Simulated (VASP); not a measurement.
Set up this calculation in VASP 6.6.1, as the native input.

| Property | Result |
| --- | --- |
| Task | single point |
| Functional | PBEsol |
| Potentials or basis | VASP PAW PBE potentials, release 64 (Zn, Cd, O) |
| Cutoff | 520 eV |
| k mesh | 1 × 1 × 1, shifted |
| Occupations | fermi-dirac, width 0.05 eV |
| Spin | no spin polarisation |
| Dipole correction | no |
| Further INCAR settings | LREAL = Auto; ALGO = Normal; EDIFF = 1e-06; NBANDS = 966 |

The structure of Zn11Cd5O16 lies in POSCAR:

```
Zn11Cd5O16
1.0
   13.4071760000      0.0000000000      0.0000000000
    0.0000000000     17.4164330000      0.0000000000
    0.0000000000      0.0000000000     10.7054060000
Zn Cd O
66 30 96
Direct
    0.1228770000      0.0552870000      0.2472880000
    0.9986330000      0.2212620000      0.7492400000
    0.3734450000      0.0538160000      0.7462100000
    0.2510790000      0.2224630000      0.7517270000
    0.1268170000      0.3897520000      0.2474750000
    0.1254160000      0.3889230000      0.7492960000
    0.0001600000      0.5554890000      0.2529940000
    0.9994040000      0.5564310000      0.7469460000
    0.6237090000      0.0542930000      0.2485100000
    0.6238600000      0.0548430000      0.7471240000
    0.3730160000      0.3887960000      0.7526540000
    0.2500940000      0.5552490000      0.2470870000
    0.1271850000      0.7212350000      0.7483690000
    0.9989450000      0.8891580000      0.7491850000
    0.8761370000      0.0552110000      0.7473660000
    0.7487310000      0.2215430000      0.2486210000
    0.7512190000      0.2218690000      0.7493370000
    0.6239650000      0.3882190000      0.2508740000
    0.3769110000      0.7230630000      0.7503630000
    0.2497510000      0.8900100000      0.2505440000
    0.2500130000      0.8887520000      0.7482200000
    0.8744870000      0.3870850000      0.2477470000
    0.8765160000      0.3889450000      0.7488690000
    0.7482550000      0.5560940000      0.2500580000
    0.7522300000      0.5543810000      0.7486070000
    0.6233810000      0.7223250000      0.2500000000
    0.4994900000      0.8901910000      0.2491990000
    0.4992690000      0.8879810000      0.7479400000
    0.8761250000      0.7219270000      0.2455860000
    0.8744800000      0.7241910000      0.7509960000
    0.7495920000      0.8894040000      0.2475470000
    0.7503090000      0.8873820000      0.7472550000
    0.0002060000      0.1119210000      0.4971840000
    0.2525090000      0.1136560000      0.4979870000
    0.1219310000      0.2785750000      0.4986450000
    0.9996900000      0.4435780000      0.9975580000
    0.5043040000      0.1092190000      0.9968390000
    0.3747890000      0.2777460000      0.9981880000
    0.2505690000      0.4446760000      0.5007100000
    0.1239980000      0.6108390000      0.4983480000
    0.1236820000      0.6113510000      0.0002600000
    0.0001140000      0.7775860000      0.4993870000
    0.7501070000      0.1118010000      0.4988080000
    0.6252840000      0.2788680000      0.5009410000
    0.6247470000      0.2788460000      0.9979920000
    0.4993060000      0.4440050000      0.4959180000
    0.3769740000      0.6120770000      0.5008080000
    0.3753990000      0.6121030000      0.9998850000
    0.2501960000      0.7773820000      0.4983420000
    0.2508560000      0.7785280000      0.9990230000
    0.1238910000      0.9437410000      0.4993680000
    0.1267920000      0.9438610000      0.0003390000
    0.8756910000      0.2767140000      0.5006370000
    0.7488770000      0.4445780000      0.5004520000
    0.7479490000      0.4434520000      0.9981690000
    0.6254880000      0.6108200000      0.4965900000
    0.6280260000      0.6091300000      0.9973300000
    0.5024510000      0.7780420000      0.9985330000
    0.3722890000      0.9446150000      0.4985840000
    0.3748600000      0.9425450000      0.0003040000
    0.8744600000      0.6107200000      0.5002730000
    0.7479900000      0.7777850000      0.9995240000
    0.6238020000      0.9441380000      0.4994940000
    0.6270440000      0.9438820000      0.0000980000
    0.8745120000      0.9438080000      0.4960210000
    0.8716110000      0.9438720000      0.9984250000
    0.1244230000      0.0568800000      0.7489220000
    0.9977690000      0.2214400000      0.2477210000
    0.3770140000      0.0578850000      0.2481160000
    0.2539510000      0.2205490000      0.2496760000
    0.4990600000      0.2229040000      0.2476400000
    0.4992930000      0.2211990000      0.7449450000
    0.3772500000      0.3884970000      0.2472580000
    0.2480730000      0.5551370000      0.7469000000
    0.1252020000      0.7208230000      0.2504510000
    0.9976940000      0.8902600000      0.2478810000
    0.8742660000      0.0565390000      0.2530550000
    0.6254390000      0.3880150000      0.7460540000
    0.4987170000      0.5549770000      0.2496790000
    0.4996970000      0.5544380000      0.7487800000
    0.3745810000      0.7214380000      0.2483390000
    0.6239200000      0.7227320000      0.7488470000
    0.9982870000      0.1122660000      0.9950360000
    0.2509750000      0.1107680000      0.9976530000
    0.1229660000      0.2760630000      0.9974150000
    0.0005270000      0.4447610000      0.4989070000
    0.5019670000      0.1110070000      0.4968800000
    0.3748190000      0.2785130000      0.4994980000
    0.2496440000      0.4431530000      0.9986670000
    0.0001880000      0.7754020000      0.0002590000
    0.7483420000      0.1108320000      0.9963690000
    0.4997030000      0.4437780000      0.9989640000
    0.8736020000      0.2791730000      0.9975700000
    0.4997230000      0.7777390000      0.4974940000
    0.8732390000      0.6102070000      0.9962570000
    0.7499410000      0.7790900000      0.5023980000
    0.9985830000      0.1115860000      0.1903630000
    0.0014500000      0.1097220000      0.6909150000
    0.2502610000      0.1072290000      0.1923110000
    0.2478440000      0.1108010000      0.6906790000
    0.1247320000      0.2776000000      0.1922180000
    0.1249200000      0.2795130000      0.6903460000
    0.0003220000      0.4449300000      0.1896420000
    0.0003160000      0.4465020000      0.6896590000
    0.4989300000      0.1124560000      0.1892390000
    0.4990540000      0.1111440000      0.6912080000
    0.3754010000      0.2778070000      0.1923810000
    0.3751030000      0.2771760000      0.6907360000
    0.2483140000      0.4437490000      0.1871920000
    0.2516900000      0.4446840000      0.6909220000
    0.1243250000      0.6114400000      0.1895370000
    0.1240510000      0.6102820000      0.6925440000
    0.9984650000      0.7759650000      0.1871170000
    0.0012020000      0.7761620000      0.6887250000
    0.7508040000      0.1110290000      0.1885830000
    0.7511170000      0.1132440000      0.6917760000
    0.6277870000      0.2764220000      0.1898630000
    0.6271080000      0.2766990000      0.6913810000
    0.4991690000      0.4437670000      0.1911310000
    0.5011910000      0.4442160000      0.6910770000
    0.3758630000      0.6119580000      0.1907640000
    0.3761420000      0.6109680000      0.6875660000
    0.2530000000      0.7761790000      0.1909680000
    0.2480530000      0.7787040000      0.6893240000
    0.1270880000      0.9447420000      0.1891800000
    0.1270280000      0.9467500000      0.6888410000
    0.8759390000      0.2780990000      0.1893850000
    0.8754780000      0.2770430000      0.6872480000
    0.7497670000      0.4430640000      0.1877930000
    0.7509780000      0.4436560000      0.6901800000
    0.6241740000      0.6106250000      0.1895340000
    0.6279060000      0.6110390000      0.6924060000
    0.5002680000      0.7782150000      0.1946110000
    0.5018660000      0.7784330000      0.6890710000
    0.3764640000      0.9426070000      0.1911490000
    0.3749760000      0.9446070000      0.6913260000
    0.8743160000      0.6113630000      0.1903860000
    0.8779100000      0.6093440000      0.6893500000
    0.7528940000      0.7766840000      0.1880740000
    0.7506270000      0.7792050000      0.6861460000
    0.6269340000      0.9443700000      0.1872490000
    0.6256530000      0.9457360000      0.6932130000
    0.8770970000      0.9449810000      0.1898210000
    0.8773220000      0.9448810000      0.6914920000
    0.1271720000      0.0559260000      0.4397910000
    0.1258850000      0.0569800000      0.9363510000
    0.9978900000      0.2217350000      0.4397650000
    0.9983090000      0.2237300000      0.9397720000
    0.3770020000      0.0564680000      0.4377080000
    0.3729700000      0.0537270000      0.9412440000
    0.2510050000      0.2218530000      0.4396300000
    0.2497590000      0.2188650000      0.9419150000
    0.1243080000      0.3863950000      0.4380530000
    0.1270700000      0.3881940000      0.9402940000
    0.0003680000      0.5559640000      0.4386920000
    0.9968420000      0.5561070000      0.9394150000
    0.6256620000      0.0568140000      0.4404460000
    0.6243410000      0.0541760000      0.9383660000
    0.4996160000      0.2216070000      0.4399820000
    0.5001290000      0.2215440000      0.9392240000
    0.3771930000      0.3893970000      0.4365370000
    0.3754420000      0.3900250000      0.9390970000
    0.2474070000      0.5564140000      0.4419190000
    0.2508430000      0.5552010000      0.9365840000
    0.1269690000      0.7235600000      0.4402020000
    0.1274830000      0.7227740000      0.9397670000
    0.0009340000      0.8915340000      0.4395980000
    0.9989860000      0.8895670000      0.9389950000
    0.8748520000      0.0564100000      0.4388270000
    0.8761790000      0.0563120000      0.9397400000
    0.7500450000      0.2224860000      0.4396460000
    0.7498500000      0.2239120000      0.9398610000
    0.6268270000      0.3892830000      0.4381740000
    0.6225810000      0.3882860000      0.9425160000
    0.5003250000      0.5560220000      0.4394630000
    0.5010610000      0.5563790000      0.9391060000
    0.3758330000      0.7213570000      0.4350860000
    0.3735380000      0.7196730000      0.9376350000
    0.2509910000      0.8881410000      0.4414440000
    0.2507660000      0.8884800000      0.9418230000
    0.8729950000      0.3876570000      0.4407730000
    0.8728370000      0.3891410000      0.9374880000
    0.7501730000      0.5543020000      0.4402800000
    0.7479130000      0.5566210000      0.9401580000
    0.6249920000      0.7214250000      0.4412020000
    0.6276100000      0.7231840000      0.9402190000
    0.4984410000      0.8886110000      0.4406580000
    0.4996610000      0.8887730000      0.9384190000
    0.8738550000      0.7221370000      0.4421670000
    0.8767350000      0.7215580000      0.9382050000
    0.7510910000      0.8885600000      0.4388450000
    0.7519010000      0.8893920000      0.9405150000
```

These files were run (other wordings do the same):

INCAR

```
SYSTEM = Zn11Cd5O16
ALGO = Normal ; EDIFF = 1E-6
ENCUT = 520 ; GGA = PS
ISIF = 2 ; ISMEAR = -1
LASPH = .True. ; LCHARG = .False.
LREAL = Auto ; LWAVE = .False.
NBANDS = 966 ; NCORE = 2
NELM = 100 ; PREC = Accurate
SIGMA = 0.05
```

KPOINTS

```
Automatic mesh
0
Gamma
  1 1 1
  0.5 0.5 0.5
```

Potentials or basis: VASP PAW PBE potentials, release 64 (Zn, Cd, O).

The run is started by

```console
$ cat potpaw_PBE.64/Zn/POTCAR potpaw_PBE.64/Cd/POTCAR potpaw_PBE.64/O/POTCAR > POTCAR
$ mpirun -np 8 vasp_std > vasp.out
```

Results of the run:

* Pressure: 5.2 GPa
* Largest force: 3.879 eV/Å
* Band gap on the k mesh: 2.03 eV

Caveat: the k points lie up to 0.59 Å⁻¹ apart; the PAW data sets were made with another functional, which shifts forces and pressure a little; a shifted mesh leaves out Γ, where band edges can lie.

Run time: 31 min on 8 MPI ranks on AMD EPYC 7R13 Processor (Zen 3) (shared host), peak memory 0.64 GiB a rank.
